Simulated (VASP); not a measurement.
Set up this calculation in VASP 6.6.1, as the native input.

| Item | Value |
| --- | --- |
| Task | G0W0 quasiparticle levels |
| Functional | LDA |
| Potentials or basis | VASP PAW LDA potentials, release 64 (C_GW) |
| Cutoff | 500 eV |
| k mesh | 4 × 4 × 4 |
| Occupations | gaussian, width 0.01 eV |
| Spin | no spin polarisation |
| Dipole correction | no |
| GW scheme | G0W0 |
| GW iterations | 1 |
| Cutoff of the response function | 60 |
| Frequency points | 48 |
| Empty bands | 30 |
| Further INCAR settings | ALGO = EVGW0; EDIFF = 1e-08; NBANDS = 34 |

The system is C.

```
C
1.0
     0.00000    1.78012    1.78012
     1.78012    0.00000    1.78012
     1.78012    1.78012    0.00000
C
2
Cartesian
  0.0000 0.0000 0.0000
  0.8901 0.8901 0.8901
```

The input as run:

POSCAR

```
C
1.0
    0.0000000000      1.7801241411      1.7801241411
    1.7801241411      0.0000000000      1.7801241411
    1.7801241411      1.7801241411      0.0000000000
C
2
Direct
    0.0000000000      0.0000000000      0.0000000000
    0.2500000000      0.2500000000      0.2500000000
```

INCAR.step1

```
PREC = Accurate ; ENCUT = 500
EDIFF = 1E-8 ; ISMEAR = 0
SIGMA = 0.01 ; LREAL = F
LASPH = T ; NELM = 100
ALGO = Normal ; LWAVE = T
LCHARG = F
```

INCAR.step2

```
PREC = Accurate ; ENCUT = 500
EDIFF = 1E-8 ; ISMEAR = 0
SIGMA = 0.01 ; LREAL = F
LASPH = T ; NELM = 1
ALGO = Exact ; LWAVE = T
LCHARG = F ; NBANDS = 34
LOPTICS = T ; ISTART = 1
```

INCAR.step3

```
PREC = Accurate ; ENCUT = 500
EDIFF = 1E-8 ; ISMEAR = 0
SIGMA = 0.01 ; LREAL = F
LASPH = T ; ALGO = EVGW0
LWAVE = F ; LCHARG = F
NELMGW = 1 ; NBANDS = 34
ENCUTGW = 60.0 ; NOMEGA = 48
PRECFOCK = Fast ; ISTART = 1
NBANDSGW = 12
```

KPOINTS

```
regular mesh
0
Gamma
  4 4 4
```

Potentials or basis: VASP PAW LDA potentials, release 64 (C_GW).

Launch:

```console
$ cat potpaw_LDA.64/C_GW/POTCAR > POTCAR
$ cp INCAR.step1 INCAR
$ mpirun -np 1 vasp_std > vasp.out
$ cp INCAR.step2 INCAR
$ mpirun -np 1 vasp_std > vasp.out
$ cp INCAR.step3 INCAR
$ mpirun -np 1 vasp_std > vasp.out
```

It gave:

```
Band gap on the k mesh, mean-field level : 4.42 eV, indirect (least direct gap 5.55 eV)
Quasiparticle gap                        : 5.38 eV
Least direct quasiparticle gap           : 6.98 eV
```

Caveat: the k points lie up to 0.76 Å⁻¹ apart; bands, screening cutoff and mesh are small and nothing is extrapolated, so the quasiparticle values aren't converged.

Run time: 9 s on 1 thread of Intel Xeon 6975P-C (shared host), peak memory 0.13 GiB.
